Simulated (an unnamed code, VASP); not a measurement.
**Two plane-wave programs on Ga36H3N37**

```xyz
76
Lattice="9.5670 0.0000 0.0000 0.0000 10.3700 0.0000 0.0000 0.0000 21.9441" Properties=species:S:1:pos:R:3 pbc="T T T"
Ga    1.5945    0.0000    2.5000
Ga    0.0000    2.5925    3.4206
Ga   -0.0032    0.0579    5.3000
Ga    1.5922    2.6734    6.1638
Ga    1.5571    0.0316    8.0757
Ga    0.0025    2.8120    8.7094
Ga    1.5945    5.1850    2.5000
Ga    0.0000    7.7775    3.4206
Ga   -0.0016    5.2589    5.2989
Ga    1.6134    7.8322    6.2036
Ga    1.5872    5.2606    8.1320
Ga    0.0278    7.9787    8.7403
Ga    4.7835    0.0000    2.5000
Ga    3.1890    2.5925    3.4206
Ga    3.1893    0.0693    5.2831
Ga    4.7859    2.6745    6.1647
Ga    4.8201    0.0337    8.0791
Ga    3.1884    2.8344    8.6818
Ga    4.7835    5.1850    2.5000
Ga    3.1890    7.7775    3.4206
Ga    3.1892    5.2548    5.2967
Ga    4.7639    7.8326    6.2066
Ga    4.7877    5.2627    8.1380
Ga    3.1766    7.8031    9.1049
Ga    7.9725    0.0000    2.5000
Ga    6.3780    2.5925    3.4206
Ga    6.3805    0.0576    5.3005
Ga    7.9723    2.6666    6.1728
Ga    7.9732    0.0356    8.1609
Ga    6.3759    2.8161    8.7107
Ga    7.9725    5.1850    2.5000
Ga    6.3780    7.7775    3.4206
Ga    6.3790    5.2598    5.2997
Ga    7.9757    7.8445    6.1809
Ga    7.9727    5.2351    8.1473
Ga    6.3639    7.9806    8.7174
N     1.5945    1.9547    2.5000
N     0.0000    4.5472    3.4206
N    -0.0003    1.9995    5.3261
N     1.5937    4.6130    6.1867
N     1.5996    1.9784    8.0862
N     0.0039    4.6152    8.9521
N     1.5945    7.1397    2.5000
N     0.0000    9.7322    3.4206
N     0.0059    7.1979    5.3263
N     1.6065    9.7895    6.1873
N     1.6187    7.2024    8.0711
N     0.0095    9.7989    8.9703
N     4.7835    1.9547    2.5000
N     3.1890    4.5472    3.4206
N     3.1895    2.0070    5.3248
N     4.7841    4.6149    6.1900
N     4.7797    1.9804    8.0888
N     3.1869    4.6300    8.9451
N     4.7835    7.1397    2.5000
N     3.1890    9.7322    3.4206
N     3.1901    7.1905    5.3126
N     4.7714    9.7901    6.1906
N     4.7588    7.2058    8.0842
N     3.1901    9.7707    8.9360
N     7.9725    1.9547    2.5000
N     6.3780    4.5472    3.4206
N     6.3776    1.9996    5.3264
N     7.9720    4.6117    6.1914
N     7.9713    1.9853    8.0919
N     6.3734    4.6198    8.9582
N     7.9725    7.1397    2.5000
N     6.3780    9.7322    3.4206
N     6.3735    7.1993    5.3301
N     7.9721    9.7934    6.2030
N     7.9796    7.1822    8.1042
N     6.3682    9.7966    8.9741
N     2.9387    7.3159   10.8962
H     3.0477    6.3046   11.0028
H     3.5748    7.7617   11.5579
H     3.1750   10.1203    9.8996
```

Alike in both runs: task single point; functional PBE; dispersion D4; k mesh 1 × 1 × 1; occupations gaussian, width 0.03 eV; no spin polarisation.

|  | VASP | unnamed code |
| --- | --- | --- |
| version | VASP 6.6.1 | unnamed code |
| potentials or method | VASP PAW PBE potentials, release 64 (Ga_d, N, H) | scalar-relativistic, plane waves, PAW |
| plane-wave cutoff (eV) | 520 | 420 |
| valence electrons in the cell | 656 | 656 |

VASP gave:

* rms of the force components (eV/Å): 0.509

Q: Which values does the unnamed code return?

A: rms of the force components (eV/Å): 0.510.

Run times:

|  | VASP | unnamed code |
| --- | --- | --- |
| wall time | not given | 8.3 s |
| run on | 1 core | 8 threads |
| processor | Intel Xeon 8259CL | Intel Xeon Platinum 8559C (Emerald Rapids) |
| launch command | `mpirun -np 1 vasp_gam > vasp.out` | `dft run input.yaml --threads 8 --pin off --max-ram 15360MiB --backend cpu --events-out ev --progress --plain --runs-dir out` |

Each time is that of a single run on a shared host, so it is rough. A run may also have computed things that aren't shown. The unnamed code was a development build.
